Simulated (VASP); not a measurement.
Here is a VASP 6.6.1 calculation.

Contents of INCAR:

```
SYSTEM = Si3Sn4
  PREC = Accurate
  ENCUT = 500
  EDIFF = 1E-6
  ISMEAR = 0
  SIGMA = 0.1
  LREAL = .FALSE.
  LASPH = .TRUE.
  NELM = 120
  ALGO = Normal
  ISIF = 2
  LWAVE = .FALSE.
  LCHARG = .FALSE.
  GGA = PE
  NBANDS = 43
  GGA_COMPAT = .FALSE.
```

File KPOINTS:

```
Automatic mesh
0
G
  10 10 4
  0 0 0
```

File POSCAR:

```
Si3Sn4
1.0
    3.6249171602     -1.9666476613      0.0441499047
    3.6249171602      1.9666476613      0.0441499047
   -0.6236367910      0.0000000000     11.9029970626
Si Sn
3 4
Direct
    0.7962774809      0.7962774809      0.2834555180
    0.2037225191      0.2037225191      0.7165444820
    0.5000000000      0.5000000000      0.0000000000
    0.1927763749      0.1927763749      0.1232212726
    0.8072236251      0.8072236251      0.8767787274
    0.5168670975      0.5168670975      0.6193334943
    0.4831329025      0.4831329025      0.3806665057
```

Potentials or basis: VASP PAW PBE potentials, release 64 (Si, Sn_d).

Run with:

```bash
$ cat potpaw_PBE.64/Si/POTCAR potpaw_PBE.64/Sn_d/POTCAR > POTCAR
$ mpirun -np 1 vasp_std > vasp.out
```

**Question.** Predict the pressure.

**Answer.** 3.2 GPa.

**Question.** Estimate the largest force.

**Answer.** 0.013 eV/Å.

**Question.** Estimate the band gap on the k mesh.

**Answer.** Zero (band 34 reaches 8.20 eV, above the bottom of band 35 at 6.35 eV).

Forces in eV/Å, atoms in the order of the input:
```
Si   0.007  0.000  0.011
Si  -0.007  0.000 -0.011
Si   0.000  0.000  0.000
Sn  -0.010  0.000  0.002
Sn   0.010  0.000 -0.002
Sn   0.004  0.000  0.004
Sn  -0.004  0.000 -0.004
```

Caveat: spin-orbit coupling is left out, which moves the levels of the heavy elements.

Time and hardware: the PBE single point behind this (7 atoms in its input) needed 7.3 min on one MPI rank of Intel Xeon 6975P-C (Granite Rapids). The host was shared with other jobs, which can slow a run.
